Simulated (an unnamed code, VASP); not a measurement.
Two plane-wave programs on SrTiO3

```
Sr Ti O
1.0
    -3.89114    3.89114   -3.89114
     7.78228    3.89114    0.00000
     0.00000   -7.78228   -3.89114
Sr Ti O
7 7 21
Direct
  0.86019 0.42672 0.14603
  0.14594 0.56955 0.86030
  0.57449 0.28383 0.43172
  0.43156 0.71242 0.57458
  0.71735 0.85527 0.28886
  0.00306 0.99818 0.00319
  0.28875 0.14100 0.71744
  0.07522 0.28336 0.43273
  0.36097 0.42622 0.14702
  0.78953 0.14051 0.71845
  0.64666 0.56906 0.86128
  0.93235 0.71195 0.57562
  0.21809 0.85477 0.28987
  0.50379 0.99763 0.00416
  0.21279 0.35805 0.28342
  0.49847 0.50073 0.99759
  0.92705 0.21507 0.56906
  0.78409 0.64373 0.71191
  0.06992 0.78646 0.42618
  0.35563 0.92944 0.14053
  0.64128 0.07220 0.85474
  0.35637 0.42979 0.64065
  0.64211 0.57265 0.35490
  0.07064 0.28692 0.92637
  0.92783 0.71547 0.06918
  0.21352 0.85831 0.78349
  0.49924 0.00119 0.49777
  0.78498 0.14414 0.21205
  0.14167 0.07198 0.35436
  0.42735 0.21483 0.06867
  0.85609 0.92917 0.64010
  0.71316 0.35770 0.78289
  0.99879 0.50055 0.49731
  0.28461 0.64344 0.21147
  0.57029 0.78628 0.92592
```

Alike in both runs: functional PBEsol; k mesh 3 × 3 × 3; occupations gaussian, width 0.02 eV; no spin polarisation.

The unnamed code relaxed the structure, and its values are those at the end. VASP's run is a single point on that final structure, the one shown.

|  | VASP | unnamed code |
| --- | --- | --- |
| version | VASP 6.6.1 | unnamed code |
| potentials or method | VASP PAW PBE potentials, release 64 (Sr_sv, Ti_sv, O) | scalar-relativistic, plane waves, PAW |
| plane-wave cutoff (eV) | 520 | 420 |
| valence electrons in the cell | 280 | 280 |

The unnamed code gave:

- gap on the k mesh at the Fermi level (eV): 2.02
- least direct gap on the mesh (eV): 2.19
- rms of the force components (eV/Å): 0.002

Question: Which values does VASP return?

Answer: gap on the k mesh at the Fermi level (eV): 1.99; least direct gap on the mesh (eV): 2.17; rms of the force components (eV/Å): 0.013.

VASP's potentials were made for PBE, not for PBEsol.

Cost of the runs:

|  | unnamed code | VASP |
| --- | --- | --- |
| wall time | 69 s | not given |
| run on | 8 threads | 4 cores (one MPI rank each) |
| processor | AMD EPYC 7B13 (Zen 3) | virtual AMD Turin |
| launch command | `dft run input.yaml --threads 8 --pin off --max-ram 16384MiB --backend cpu --events-out ev --progress --plain --runs-dir out` | `mpirun -np 4 vasp_std > vasp.out` |

Each run was timed once on a shared host, so it is rough. The unnamed code's time covers its whole relaxation, of 4 steps. The unnamed code was a development build. These times show the scale of the cost.
